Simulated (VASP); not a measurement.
Here is a VASP 6.6.1 calculation.

File INCAR:

```
  PREC = Accurate
  ENCUT = 520
  EDIFF = 1E-6
  ISMEAR = 0
  SIGMA = 0.1
  LREAL = False
  LASPH = True
  NELM = 80
  ALGO = Normal
  ISIF = 2
  LWAVE = False
  LCHARG = False
  GGA = PE
  NBANDS = 30
```

The input KPOINTS:

```
Automatic mesh
0
Gamma
  6 6 4
```

POSCAR

```
NbH
1.0
    5.0983705514      0.0000000000      0.0000000000
   -2.5491852757      4.4153184154      0.0000000000
    0.0000000000      0.0000000000      2.8393714454
Nb H
3 3
Direct
    0.3333346697      0.3333342214      0.5391528470
   -0.0000004484      0.6666653303      0.5391528470
    0.6666657786      1.0000004484      0.5391528470
    0.6666653561      0.6666723026      1.0391508228
    0.0000069465      0.3333346439      1.0391508228
    0.3333276974      0.9999930535      1.0391508228
```

Potentials or basis: VASP PAW PBE potentials, release 64 (Nb_sv, H).

Command:

```bash
$ cat potpaw_PBE.64/Nb_sv/POTCAR potpaw_PBE.64/H/POTCAR > POTCAR
$ mpirun -np 1 vasp_std > vasp.out
```

(1) Estimate the band gap on the k mesh.

(2) Estimate the pressure.

Results:

(1) zero (band 21 reaches 10.87 eV, above the bottom of band 22 at 10.16 eV).

(2) -0.3 GPa.

Caveat: the k points lie up to 0.55 Å⁻¹ apart.

Time and hardware: the PBE single point behind this (6 atoms in its input) needed 20 s (wall time) on one MPI rank of Intel Xeon 6975P-C (Granite Rapids). The host was shared with other jobs, which can slow a run.
